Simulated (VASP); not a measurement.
# Pb (Im-3m) in VASP: a series of runs

Pb is run at these levels: PBEsol; tasks: single point.

Program: VASP 6.6.1. These are calculated values, not measurements. Logs are shortened: lines on timing, memory, paths and dates and some standing lists are left out, and cuts for length are marked.

**1. The cell of the first run**

It takes space group Im-3m (No. 229, cubic). The conventional cell has a = 3.913 Å, b = 3.913 Å, c = 3.913 Å, α = 90.00°, β = 90.00°, γ = 90.00°. Pb (site symmetry m-3m) has 14 Pb at 3.39 to 3.91 Å within 4.5 Å.

This isn't the form of Pb at room conditions, which is fcc.

**2. Single point, PBEsol**

INCAR

```
PREC = Accurate
ENCUT = 500
EDIFF = 1E-6
ISMEAR = 0
SIGMA = 0.1
LREAL = False
LASPH = True
NELM = 120
ALGO = Normal
ISIF = 2
LWAVE = False
LCHARG = False
GGA = PS
NBANDS = 13
GGA_COMPAT = False
```

KPOINTS

```
regular mesh
0
Gamma
  15 15 15
```

POSCAR

```
Pb
1.0
   -1.9564753346      1.9564753346      1.9564753346
    1.9564753346     -1.9564753346      1.9564753346
    1.9564753346      1.9564753346     -1.9564753346
Pb
1
Direct
    0.0000000000      0.0000000000      0.0000000000
```

Potentials or basis: VASP PAW PBE potentials, release 64 (Pb_d).

Launch:

```console
cat potpaw_PBE.64/Pb_d/POTCAR > POTCAR
mpirun -np 1 vasp_std > vasp.out
```

OUTCAR:

```text
PREC = Accurate
   ENCUT = 500
   EDIFF = 1E-6
   ISMEAR = 0
   LREAL = False
   LASPH = True
   NELM = 120
   ISIF = 2
   GGA = PS

 ion  position               nearest neighbor table
   1  0.000  0.000  0.000-

  LATTYP: Found a body centered cubic cell.
 ALAT       =     3.9129506692

  Lattice vectors:

 A1 = (  -1.9564753346,   1.9564753346,   1.9564753346)
 A2 = (   1.9564753346,  -1.9564753346,   1.9564753346)
 A3 = (   1.9564753346,   1.9564753346,  -1.9564753346)

Analysis of symmetry for initial positions (statically):
=====================================================================
 Subroutine PRICEL returns:
 Original cell was already a primitive cell.

 Routine SETGRP: Setting up the symmetry group for a
 body centered cubic supercell.

 Subroutine GETGRP returns: Found 48 space group operations
 (whereof 48 operations were pure point group operations)
 out of a pool of 48 trial point group operations.

The static configuration has the point symmetry O_h .

Analysis of symmetry for dynamics (positions and initial velocities):
=====================================================================
 Subroutine PRICEL returns:
 Original cell was already a primitive cell.

 Routine SETGRP: Setting up the symmetry group for a
 body centered cubic supercell.

 Subroutine GETGRP returns: Found 48 space group operations
 (whereof 48 operations were pure point group operations)
 out of a pool of 48 trial point group operations.

The dynamic configuration has the point symmetry O_h .

 Subroutine INISYM returns: Found 48 space group operations
 (whereof 48 operations are pure point group operations),
 and found     1 'primitive' translations

----------------------------------------------------------------------------------------

                                     Primitive cell

  volume of cell :      29.9560

  direct lattice vectors                    reciprocal lattice vectors
    -1.956475335  1.956475335  1.956475335     0.000000000  0.255561617  0.255561617
     1.956475335 -1.956475335  1.956475335     0.255561617  0.000000000  0.255561617
     1.956475335  1.956475335 -1.956475335     0.255561617  0.255561617  0.000000000

  length of vectors
     3.388714683  3.388714683  3.388714683     0.361418705  0.361418705  0.361418705

  position of ions in fractional coordinates (direct lattice)
     0.000000000  0.000000000  0.000000000

  ion indices of the primitive-cell ions
   primitive index   ion index
                 1           1

----------------------------------------------------------------------------------------

 KPOINTS: regular mesh

Automatic generation of k-mesh.
 Grid dimensions read from file:
 generate k-points for:   15   15   15

 Generating k-lattice:

  Cartesian coordinates                     Fractional coordinates (reciprocal lattice)
     0.000000000  0.017037441  0.017037441     0.066666667  0.000000000  0.000000000
     0.017037441  0.000000000  0.017037441     0.000000000  0.066666667  0.000000000
     0.017037441  0.017037441  0.000000000     0.000000000  0.000000000  0.066666667

  Length of vectors
     0.024094580  0.024094580  0.024094580

  Shift w.r.t. Gamma in fractional coordinates (k-lattice)
     0.000000000  0.000000000  0.000000000

 Subroutine IBZKPT returns following result:
 ===========================================

 Found    120 irreducible k-points:

 Following reciprocal coordinates:
            Coordinates               Weight
  0.000000  0.000000  0.000000      1.000000
  0.066667  0.000000  0.000000     12.000000
  0.133333  0.000000  0.000000     12.000000
  0.200000  0.000000  0.000000     12.000000
  0.266667  0.000000  0.000000     12.000000
  0.333333  0.000000  0.000000     12.000000
[... 16 lines left out ...]
  0.333333  0.200000  0.000000     48.000000
  0.400000  0.200000  0.000000     24.000000
 [... further k-points ...]
   k-points           NKPTS =    120   k-points in BZ     NKDIM =    120   number of bands    NBANDS=     13
   number of dos      NEDOS =    301   number of ions     NIONS =      1
   total plane-waves  NPLWV =  21952
   dimension x,y,z NGX =    28 NGY =   28 NGZ =   28
   dimension x,y,z NGXF=    56 NGYF=   56 NGZF=   56
   ions per type =               1
   NGX,Y,Z   is equivalent  to a cutoff of  13.74, 13.74, 13.74 a.u.
   NGXF,Y,Z  is equivalent  to a cutoff of  27.47, 27.47, 27.47 a.u.
 SYSTEM =  unknown system
   PREC   = accura    normal or accurate (medium, high low for compatibility)
   ISTART =      0    job   : 0-new  1-cont  2-samecut
   ICHARG =      2    charge: 1-file 2-atom 10-const
   ISPIN  =      1    spin polarized calculation?
   LNONCOLLINEAR =      F non collinear calculations
   LSORBIT =      F    spin-orbit coupling
   LASPH  =      T    aspherical Exc in radial PAW
   ENCUT  =  500.0 eV  36.75 Ry    6.06 a.u.   6.18  6.18  6.18*2*pi/ulx,y,z
   NELM   =    120;   NELMIN=  2; NELMDL= -5     # of ELM steps
   EDIFF  = 0.1E-05   stopping-criterion for ELM
   LREAL  =      F    real-space projection
   EDIFFG = 0.1E-04   stopping-criterion for IOM
   NSW    =      0    number of steps for IOM
   IBRION =     -1    ionic relax: 0-MD 1-quasi-New 2-CG
   NFREE  =      0    steps in history (QN), initial steepest desc. (CG)
   ISIF   =      2    stress and relaxation
   ISYM   =      2    0-nonsym 1-usesym 2-fastsym
   POTIM  = 0.5000    time-step for ionic-motion
   TEBEG  =    0.0;   TEEND  =   0.0 temperature during run
   PSTRESS=    0.0 pullay stress
   NELECT =      14.0000    total number of electrons
   NUPDOWN=      -1.0000    fix difference up-down
   EMIN   =  10.00;   EMAX   =-10.00  energy-range for DOS
   EFERMI =   0.00;   METHOD = LEGACY
   ISMEAR =     0;   SIGMA  =   0.10  broadening in eV -4-tet -1-fermi 0-gaus
   EFERMI_NEDOS =   21; number of points for ismear=-14 and -15
   IALGO  =     38    algorithm
   IMIX   =      4    mixing-type and parameters
     AMIX     =   0.40;   BMIX     =  1.00
     AMIX_MAG =   1.60;   BMIX_MAG =  1.00
  volume/ion in A,a.u.               =      29.96       202.15
  Fermi-wavevector in a.u.,A,eV,Ry     =   1.270447  2.400796 21.960279  1.614035
  Thomas-Fermi vector in A             =   2.403434
   LORBIT       =      0    0 simple, 1 ext, 2 COOP (PROOUT), +10 PAW based schemes
   GGA     = PS    functional components
   LHFCALC =     F    Hartree Fock is set to
   AEXX    =    0.0000 exact exchange contribution
   IVDW    =     0    specifies the selected vdW correction
   LEPSILON=     F    determine dielectric tensor
   LRPA    =     F    only Hartree local field effects (RPA)
 non-spin polarized calculation
 Gauss-broadening in eV      SIGMA  =   0.10
  energy-cutoff  :      500.00
  volume of cell :       29.96
 maximum number of plane-waves:       780
 NGX is ok and might be reduce to    28

 number of electron      14.0000003 magnetization

 Free energy of the ion-electron system (eV)
  ---------------------------------------------------
  ext. energy  EPLUGINS =         0.00000000
  ---------------------------------------------------
  free energy    TOTEN  =        -3.95740907 eV

  energy without entropy =       -3.95367726  energy(sigma->0) =       -3.95554316

 E-fermi :   7.1865     XC(G=0): -10.4027

 val. band max:        7.1843281904   @ k =  -0.3333   0.4667   0.2000
 cond. band min:       7.1941156094   @ k =  -0.2667   0.3333   0.1333
 fundamental gap:      0.0097874190
 Fermi energy:         7.1865062024

 k-point     1 :       0.0000    0.0000    0.0000
  band No.  band energies     occupation
      1      -9.8180      2.00000
      2      -9.8180      2.00000
      3      -9.8180      2.00000
      4      -9.5668      2.00000
      5      -9.5668      2.00000
      6      -4.6168      2.00000
      7      14.9876      0.00000
      8      14.9876      0.00000
      9      14.9876      0.00000
     10      18.3648      0.00000
     11      18.3648      0.00000
     12      18.3648      0.00000
     13      19.2864      0.00000

 k-point     2 :       0.0667    0.0000    0.0000
  band No.  band energies     occupation
      1      -9.8219      2.00000
      2      -9.8132      2.00000
      3      -9.8012      2.00000
      4      -9.5711      2.00000
      5      -9.5671      2.00000
      6      -4.5251      2.00000
      7      13.9890      0.00000
      8      14.6638      0.00000
      9      14.8577      0.00000
     10      17.7509      0.00000
     11      18.1354      0.00000
     12      18.2688      0.00000
     13      19.8967      0.00000

 k-point     3 :       0.1333    0.0000    0.0000
  band No.  band energies     occupation
      1      -9.8329      2.00000
      2      -9.8016      2.00000
      3      -9.7535      2.00000
      4      -9.5824      2.00000
      5      -9.5680      2.00000
      6      -4.2496      2.00000
      7      12.0244      0.00000
      8      13.9039      0.00000
      9      14.4837      0.00000
     10      16.8936      0.00000
     11      17.6787      0.00000
     12      18.2516      0.00000
     13      20.5558      0.00000
[... 305 lines left out ...]
 k-point    23 :       0.3333    0.2000    0.0000
  band No.  band energies     occupation
      1      -9.8657      2.00000
      2      -9.7512      2.00000
      3      -9.6039      2.00000
      4      -9.5875      2.00000
      5      -9.4819      2.00000
      6      -0.6641      2.00000
      7       4.3291      2.00000
      8       7.6409      0.00000
      9      11.5989      0.00000
     10      16.8077      0.00000
     11      19.0496      0.00000
     12      20.6000      0.00000
     13      21.2636      0.00000

 k-point    24 :       0.4000    0.2000    0.0000
  band No.  band energies     occupation
      1      -9.8675      2.00000
      2      -9.7499      2.00000
      3      -9.6061      2.00000
      4      -9.5811      2.00000
      5      -9.4757      2.00000
      6      -0.3121      2.00000
      7       3.8602      2.00000
      8       7.4720      0.00005
      9      11.5178      0.00000
     10      16.7495      0.00000
     11      19.7970      0.00000
     12      20.4222      0.00000
     13      20.5482      0.00000

 [... further k-points ...]

------------------------ aborting loop because EDIFF is reached ----------------------------------------

  FORCE on cell =-STRESS in cart. coord.  units (eV):
  Direction    XX          YY          ZZ          XY          YZ          ZX
  --------------------------------------------------------------------------------------
  -------------------------------------------------------------------------------------
  Total       -0.0119734     -0.0119734     -0.0119734      0.0000000      0.0000000      0.0000000
  in kB       -0.6403906     -0.6403906     -0.6403906      0.0000000      0.0000000      0.0000000
  external PRESSURE =      -0.6403906 kB  Pullay stress =       0.0000000 kB

 VOLUME and BASIS-vectors are now :
 -----------------------------------------------------------------------------
  energy-cutoff  :      500.00
  volume of cell :       29.96
      direct lattice vectors                 reciprocal lattice vectors
    -1.956475335  1.956475335  1.956475335     0.000000000  0.255561617  0.255561617
     1.956475335 -1.956475335  1.956475335     0.255561617  0.000000000  0.255561617
     1.956475335  1.956475335 -1.956475335     0.255561617  0.255561617  0.000000000

 POSITION                                       TOTAL-FORCE (eV/Angst)
 -----------------------------------------------------------------------------------
      0.00000      0.00000      0.00000        -0.000000     -0.000000     -0.000000
 -----------------------------------------------------------------------------------
    total drift:                               -0.000000     -0.000000      0.000000

  FREE ENERGIE OF THE ION-ELECTRON SYSTEM (eV)
  ---------------------------------------------------
  free  energy   TOTEN  =        -3.9574090665 eV

  energy  without entropy=       -3.9536772561  energy(sigma->0) =       -3.95554316
```

Run time: 18 s. Hardware: 1 thread of Intel Xeon 8481C, shared host; peak memory 0.18 GiB.

What came out:

```yaml
Free_energy: -3.9574 eV
Pressure: -0.1 GPa
Band_gap_on_the_k_mesh: zero (bands 7 and 8 overlap by 9.86 eV)
```

Caveat: the PAW data sets were made with another functional, which shifts forces and pressure a little; spin-orbit coupling is left out, which moves the levels of the heavy elements.

**3. Single point, PBEsol**

This run uses another cell than the first one, of 25.76 Å³/atom.

INCAR

```
  ALGO = Normal
  EDIFF = 1E-6
  ENCUT = 500
  GGA = PS
  GGA_COMPAT = False
  ISIF = 2
  ISMEAR = 0
  LASPH = True
  LCHARG = False
  LREAL = False
  LWAVE = False
  NBANDS = 13
  NELM = 120
  PREC = Accurate
  SIGMA = 0.1
```

KPOINTS

```
k-points
0
Gamma
  15 15 15
```

POSCAR

```
Pb
1.0
   -1.8605681736      1.8605681736      1.8605681736
    1.8605681736     -1.8605681736      1.8605681736
    1.8605681736      1.8605681736     -1.8605681736
Pb
1
Direct
    0.0000000000      0.0000000000      0.0000000000
```

Potentials or basis: VASP PAW PBE potentials, release 64 (Pb_d).

Launch:

```console
cat potpaw_PBE.64/Pb_d/POTCAR > POTCAR
mpirun -np 1 vasp_std > vasp.out
```

Run time: 12 s. Hardware: 1 thread of Intel Xeon 8481C, shared host; peak memory 0.16 GiB.

It converged, with:

- Free energy: -3.8441 eV
- Pressure: 9.9 GPa
- Band gap on the k mesh: zero (bands 7 and 8 overlap by 11.76 eV)

Levels at points of the mesh, in eV from the Fermi level:
| k point | band 3 | band 4 | band 5 | band 6 | band 7 | band 8 | band 9 | band 10 | band 11 | band 12 |
| --- | --- | --- | --- | --- | --- | --- | --- | --- | --- | --- |
| (0.00, 0.00, 0.00) | -17.23 | -16.85 | -16.85 | -12.99 | 9.24 | 9.24 | 9.24 | 11.32 | 11.32 | 11.32 |

Caveat: the cell stands under pressure; the PAW data sets were made with another functional, which shifts forces and pressure a little; spin-orbit coupling is left out, which moves the levels of the heavy elements.

**4. Single point, PBEsol**

This run uses another cell than the first one, of 23.54 Å³/atom.

INCAR

```
ALGO = Normal ; EDIFF = 1E-6
ENCUT = 500 ; GGA = PS
GGA_COMPAT = F ; ISIF = 2
ISMEAR = 0 ; LASPH = T
LCHARG = F ; LREAL = F
LWAVE = F ; NBANDS = 13
NELM = 120 ; PREC = Accurate
SIGMA = 0.1
```

KPOINTS is that of step 3.

POSCAR

```
Pb
1.0
   -1.8054862843      1.8054862843      1.8054862843
    1.8054862843     -1.8054862843      1.8054862843
    1.8054862843      1.8054862843     -1.8054862843
Pb
1
Direct
    0.0000000000      0.0000000000      0.0000000000
```

Launch:

```console
cat potpaw_PBE.64/Pb_d/POTCAR > POTCAR
mpirun -np 1 vasp_std > vasp.out
```

Run time: 18 s. Hardware: 1 thread of Intel Xeon 8481C, shared host; peak memory 0.16 GiB.

The run converged. Its results:

| Item | Value |
| --- | --- |
| Free energy | -3.6414 eV |
| Pressure | 19.9 GPa |
| Band gap on the k mesh | zero (bands 7 and 8 overlap by 13.02 eV) |

Levels at points of the mesh, in eV from the Fermi level:
| k point | band 3 | band 4 | band 5 | band 6 | band 7 | band 8 | band 9 | band 10 | band 11 | band 12 |
| --- | --- | --- | --- | --- | --- | --- | --- | --- | --- | --- |
| (0.00, 0.00, 0.00) | -17.44 | -16.96 | -16.96 | -13.81 | 10.19 | 10.19 | 10.19 | 11.34 | 11.34 | 11.34 |

Caveat: the cell stands under pressure; the PAW data sets were made with another functional, which shifts forces and pressure a little; spin-orbit coupling is left out, which moves the levels of the heavy elements.

**5. The runs side by side**

```tsv
cell	gap on the mesh (eV)	pressure (GPa)
a = 3.389 Å, angles 109.5°, 1 atom	none	-0.1
a = 3.223 Å, angles 109.5°, 1 atom	none	9.9
a = 3.127 Å, angles 109.5°, 1 atom	none	19.9
```

Alike in all rows: task single point; level PBEsol; potentials or basis VASP PAW PBE potentials, release 64 (Pb_d); no spin polarisation; k mesh 15 × 15 × 15; cutoff (eV) 500; smearing gaussian 0.1 eV.

Caveats: the PAW data sets were made with another functional, which shifts forces and pressure a little; spin-orbit coupling is left out, which moves the levels of the heavy elements; the cell stands under pressure (at least some runs).

Total energies depend on the potentials used, so only differences within one code and one set of settings carry meaning.

The gap in the log of VASP goes by the Fermi energy; the results here count the filled bands.